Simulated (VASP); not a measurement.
# ZnO (P6_3mc) in VASP: a series of runs

The runs below take ZnO through single point, with PBE.

Everything below comes from runs of VASP 6.6.1. Logs are shortened: lines on timing, memory, paths and dates and some standing lists are left out, and cuts for length are marked.

## Step 1: The cell of the first run

The structure is hexagonal, space group P6_3mc (No. 186). Conventional cell: a = 3.249 Å, b = 3.249 Å, c = 5.206 Å, α = 90.00°, β = 90.00°, γ = 120.00°. Within 2.6 Å of Zn (site symmetry 3m) lie 4 O at 1.97 to 1.98 Å. Within 2.6 Å of O (site symmetry 3m) lie 4 Zn at 1.97 to 1.98 Å.

## Step 2: Single point, PBE

INCAR reads:

```
  ALGO = Normal
  EDIFF = 1E-6
  ENCUT = 1340
  GGA = PE
  GGA_COMPAT = F
  ISIF = 2
  ISMEAR = 0
  LASPH = T
  LCHARG = F
  LREAL = F
  LWAVE = F
  NBANDS = 26
  NELM = 120
  PREC = Accurate
  SIGMA = 0.019000000000000003
```

KPOINTS reads:

```
k-points
0
Gamma
  9 9 5
```

POSCAR reads:

```
ZnO
1.0
    3.2493080000      0.0000000000      0.0000000000
   -1.6246540000      2.8139832727      0.0000000000
    0.0000000000      0.0000000000      5.2057090000
Zn O
2 2
Direct
    0.6666666667      0.3333333333      0.0000000000
    0.3333333333      0.6666666667      0.5000000000
    0.3333333333      0.6666666667      0.8790100000
    0.6666666667      0.3333333333      0.3790100000
```

Potentials or basis: VASP PAW PBE potentials, release 64 (Zn, O_h).

Started as:

```sh
$ cat potpaw_PBE.64/Zn/POTCAR potpaw_PBE.64/O_h/POTCAR > POTCAR
$ mpirun -np 1 vasp_std > vasp.out
```

OUTCAR:

```text
EDIFF = 1E-6
   ENCUT = 1340
   GGA = PE
   ISIF = 2
   ISMEAR = 0
   LASPH = T
   LREAL = F
   NELM = 120
   PREC = Accurate

 ion  position               nearest neighbor table
   1  0.667  0.333  0.000-   4 1.97   3 1.98   3 1.98   3 1.98
   2  0.333  0.667  0.500-   3 1.97   4 1.98   4 1.98   4 1.98
   3  0.333  0.667  0.879-   2 1.97   1 1.98   1 1.98   1 1.98
   4  0.667  0.333  0.379-   1 1.97   2 1.98   2 1.98   2 1.98

  LATTYP: Found a hexagonal cell.
 ALAT       =     3.2493080000
 C/A-ratio  =     1.6020977390

  Lattice vectors:

 A1 = (   3.2493080000,   0.0000000000,   0.0000000000)
 A2 = (  -1.6246540000,   2.8139832727,   0.0000000000)
 A3 = (   0.0000000000,   0.0000000000,   5.2057090000)

Analysis of symmetry for initial positions (statically):
=====================================================================
 Subroutine PRICEL returns:
 Original cell was already a primitive cell.

 Routine SETGRP: Setting up the symmetry group for a
 hexagonal supercell.

 Subroutine GETGRP returns: Found 12 space group operations
 (whereof  6 operations were pure point group operations)
 out of a pool of 24 trial point group operations.

The static configuration has the point symmetry C_3v.
 The point group associated with its full space group is C_6v.

Analysis of symmetry for dynamics (positions and initial velocities):
=====================================================================
 Subroutine PRICEL returns:
 Original cell was already a primitive cell.

 Routine SETGRP: Setting up the symmetry group for a
 hexagonal supercell.

 Subroutine GETGRP returns: Found 12 space group operations
 (whereof  6 operations were pure point group operations)
 out of a pool of 24 trial point group operations.

The dynamic configuration has the point symmetry C_3v.
 The point group associated with its full space group is C_6v.

 Subroutine INISYM returns: Found 12 space group operations
 (whereof  6 operations are pure point group operations),
 and found     1 'primitive' translations

----------------------------------------------------------------------------------------

[... 91 lines left out ...]
   LNONCOLLINEAR =      F non collinear calculations
   LSORBIT =      F    spin-orbit coupling
   LASPH  =      T    aspherical Exc in radial PAW
   ENCUT  = 1340.0 eV  98.49 Ry    9.92 a.u.   9.70  9.70 15.54*2*pi/ulx,y,z
   NELM   =    120;   NELMIN=  2; NELMDL= -5     # of ELM steps
   EDIFF  = 0.1E-05   stopping-criterion for ELM
   LREAL  =      F    real-space projection
   EDIFFG = 0.1E-04   stopping-criterion for IOM
   NSW    =      0    number of steps for IOM
   IBRION =     -1    ionic relax: 0-MD 1-quasi-New 2-CG
   NFREE  =      0    steps in history (QN), initial steepest desc. (CG)
   ISIF   =      2    stress and relaxation
   ISYM   =      2    0-nonsym 1-usesym 2-fastsym
   POTIM  = 0.5000    time-step for ionic-motion
   TEBEG  =    0.0;   TEEND  =   0.0 temperature during run
   PSTRESS=    0.0 pullay stress
   NELECT =      36.0000    total number of electrons
   NUPDOWN=      -1.0000    fix difference up-down
   EMIN   =  10.00;   EMAX   =-10.00  energy-range for DOS
   EFERMI =   0.00;   METHOD = LEGACY
   ISMEAR =     0;   SIGMA  =   0.02  broadening in eV -4-tet -1-fermi 0-gaus
   EFERMI_NEDOS =   21; number of points for ismear=-14 and -15
   IALGO  =     38    algorithm
   IMIX   =      4    mixing-type and parameters
     AMIX     =   0.40;   BMIX     =  1.00
     AMIX_MAG =   1.60;   BMIX_MAG =  1.00
  volume/ion in A,a.u.               =      11.90        80.30
  Fermi-wavevector in a.u.,A,eV,Ry     =   1.491574  2.818667 30.270160  2.224794
  Thomas-Fermi vector in A             =   2.604212
   LORBIT       =      0    0 simple, 1 ext, 2 COOP (PROOUT), +10 PAW based schemes
   GGA     = PE    functional components
   LHFCALC =     F    Hartree Fock is set to
   AEXX    =    0.0000 exact exchange contribution
   IVDW    =     0    specifies the selected vdW correction
   LEPSILON=     F    determine dielectric tensor
   LRPA    =     F    only Hartree local field effects (RPA)
 non-spin polarized calculation
 Gauss-broadening in eV      SIGMA  =   0.02
  energy-cutoff  :     1340.00
  volume of cell :       47.60
 maximum number of plane-waves:      5335
 NGX is ok and might be reduce to    40

 number of electron      36.0000001 magnetization

 Free energy of the ion-electron system (eV)
  ---------------------------------------------------
  ext. energy  EPLUGINS =         0.00000000
  ---------------------------------------------------
  free energy    TOTEN  =       -17.83716429 eV

  energy without entropy =      -17.83716429  energy(sigma->0) =      -17.83716429

 E-fermi :   1.6318     XC(G=0): -10.9144

 val. band max:        1.5214896741   @ k =   0.0000   0.0000   0.0000
 cond. band min:       2.3138217276   @ k =   0.0000   0.0000   0.0000
 fundamental gap:      0.7923320535
 Fermi energy:         1.6318036608

 k-point     1 :       0.0000    0.0000    0.0000
  band No.  band energies     occupation
      1     -16.5644      2.00000
      2     -15.8333      2.00000
      3      -4.1652      2.00000
      4      -4.1652      2.00000
      5      -4.1257      2.00000
      6      -4.1041      2.00000
[... 685 lines left out ...]
     25      15.0749      0.00000
     26      16.1102      0.00000

 [... further k-points ...]

------------------------ aborting loop because EDIFF is reached ----------------------------------------

  FORCE on cell =-STRESS in cart. coord.  units (eV):
  Direction    XX          YY          ZZ          XY          YZ          ZX
  --------------------------------------------------------------------------------------
  -------------------------------------------------------------------------------------
  Total        1.5578210      1.5578210      2.0754914     -0.0000000     -0.0000000     -0.0000000
  in kB       52.4367594     52.4367594     69.8617162     -0.0000000     -0.0000000     -0.0000000
  external PRESSURE =      58.2450783 kB  Pullay stress =       0.0000000 kB

 VOLUME and BASIS-vectors are now :
 -----------------------------------------------------------------------------
  energy-cutoff  :     1340.00
  volume of cell :       47.60
      direct lattice vectors                 reciprocal lattice vectors
     3.249308000  0.000000000  0.000000000     0.307757836  0.177684070  0.000000000
    -1.624654000  2.813983273  0.000000000     0.000000000  0.355368139  0.000000000
     0.000000000  0.000000000  5.205709000     0.000000000  0.000000000  0.192096792

 POSITION                                       TOTAL-FORCE (eV/Angst)
 -----------------------------------------------------------------------------------
      1.62465      0.93799      0.00000        -0.000000      0.000000     -0.073507
     -0.00000      1.87599      2.60285        -0.000000      0.000000     -0.073507
     -0.00000      1.87599      4.57587         0.000000     -0.000000      0.073507
      1.62465      0.93799      1.97302        -0.000000      0.000000      0.073507
 -----------------------------------------------------------------------------------
    total drift:                                0.000000     -0.000000     -0.000049

  FREE ENERGIE OF THE ION-ELECTRON SYSTEM (eV)
  ---------------------------------------------------
  free  energy   TOTEN  =       -17.8371642909 eV

  energy  without entropy=      -17.8371642909  energy(sigma->0) =      -17.83716429
```

OSZICAR:

```text
N       E                     dE             d eps       ncg     rms          rms(c)
DAV:   1     0.443539355128E+03    0.44354E+03   -0.31250E+04  1896   0.378E+03
DAV:   2     0.582546049934E+02   -0.38528E+03   -0.36252E+03  1920   0.665E+02
DAV:   3    -0.166796368809E+02   -0.74934E+02   -0.71340E+02  2206   0.217E+02
DAV:   4    -0.210116921447E+02   -0.43321E+01   -0.42892E+01  2074   0.573E+01
DAV:   5    -0.210562130172E+02   -0.44521E-01   -0.44481E-01  2108   0.584E+00    0.149E+01
DAV:   6    -0.176429978778E+02    0.34132E+01   -0.60231E+00  3076   0.609E+01    0.891E+00
DAV:   7    -0.178844807369E+02   -0.24148E+00   -0.31784E+00  2144   0.172E+01    0.549E+00
DAV:   8    -0.178836774712E+02    0.80327E-03   -0.54445E-01  2550   0.729E+00    0.186E+00
DAV:   9    -0.178352367648E+02    0.48441E-01   -0.98745E-02  2654   0.593E+00    0.450E-01
DAV:  10    -0.178369498247E+02   -0.17131E-02   -0.43763E-02  1896   0.174E+00    0.118E-01
DAV:  11    -0.178371866944E+02   -0.23687E-03   -0.17135E-03  2260   0.884E-01    0.474E-02
DAV:  12    -0.178371533821E+02    0.33312E-04   -0.36887E-04  2274   0.583E-01    0.992E-03
DAV:  13    -0.178371695657E+02   -0.16184E-04   -0.55141E-05  1958   0.641E-02    0.226E-02
DAV:  14    -0.178371644525E+02    0.51131E-05   -0.11112E-05  2150   0.332E-02    0.445E-03
DAV:  15    -0.178371642909E+02    0.16161E-06   -0.15123E-06  1594   0.110E-02
   1 F= -.17837164E+02 E0= -.17837164E+02  d E =-.121289E-18
```

Wall time 2.2 min (1 thread of AMD EPYC 7R13 (Zen 3), shared host); peak memory 0.37 GiB.

What came out:

```yaml
Free_energy: -17.8372 eV
Pressure: 5.8 GPa
Largest_force: 0.074 eV/Å
Band_gap_on_the_k_mesh: 0.79 eV
```

Forces on the atoms (eV/Å):
```
Zn   0.000  0.000 -0.074
Zn   0.000  0.000 -0.074
O    0.000  0.000  0.074
O    0.000  0.000  0.074
```

Caveat: the cell stands under pressure; semilocal functionals underestimate gaps, and a narrow one can read as zero.

## Step 3: Single point, PBE

INCAR reads:

```
PREC = Accurate ; ENCUT = 1340
EDIFF = 1E-6 ; ISMEAR = 0
SIGMA = 0.02 ; LREAL = False
LASPH = True ; NELM = 120
ALGO = Normal ; ISIF = 2
LWAVE = False ; LCHARG = True
GGA = PE ; LELF = True
LVHAR = True ; NBANDS = 26
GGA_COMPAT = False
```

KPOINTS reads:

```
Automatic mesh
0
Gamma
  9 9 5
```

POSCAR is that of step 2.

Potentials or basis: VASP PAW PBE potentials, release 64 (Zn, O_h).

Started as:

```sh
$ cat potpaw_PBE.64/Zn/POTCAR potpaw_PBE.64/O_h/POTCAR > POTCAR
$ mpirun -np 1 vasp_std > vasp.out
```

It took 82 s on 1 thread of Intel Xeon 6975P-C (Granite Rapids), shared host; peak memory 0.4 GiB.

It converged, with:

| Property | Result |
| --- | --- |
| Free energy | -17.8372 eV |
| Pressure | 5.8 GPa |
| Largest force | 0.074 eV/Å |
| Band gap on the k mesh | 0.79 eV |

Forces in eV/Å, atoms in the order of the input:
```
Zn   0.000  0.000 -0.074
Zn   0.000  0.000 -0.074
O    0.000  0.000  0.074
O    0.000  0.000  0.074
```

Stress tensor (GPa, compression positive):
```
5.24 0.00 0.00
0.00 5.24 0.00
0.00 0.00 6.99
```

Levels at points of the mesh, in eV from the valence-band top:
```tsv
k point	band 14	band 15	band 16	band 17	band 18	band 19	band 20	band 21	band 22	band 23
(0.00, 0.00, 0.00)	-0.81	-0.81	-0.07	0.00	0.00	0.79	5.21	8.26	12.85	12.85
```

Caveat: the cell stands under pressure; semilocal functionals underestimate gaps, and a narrow one can read as zero.
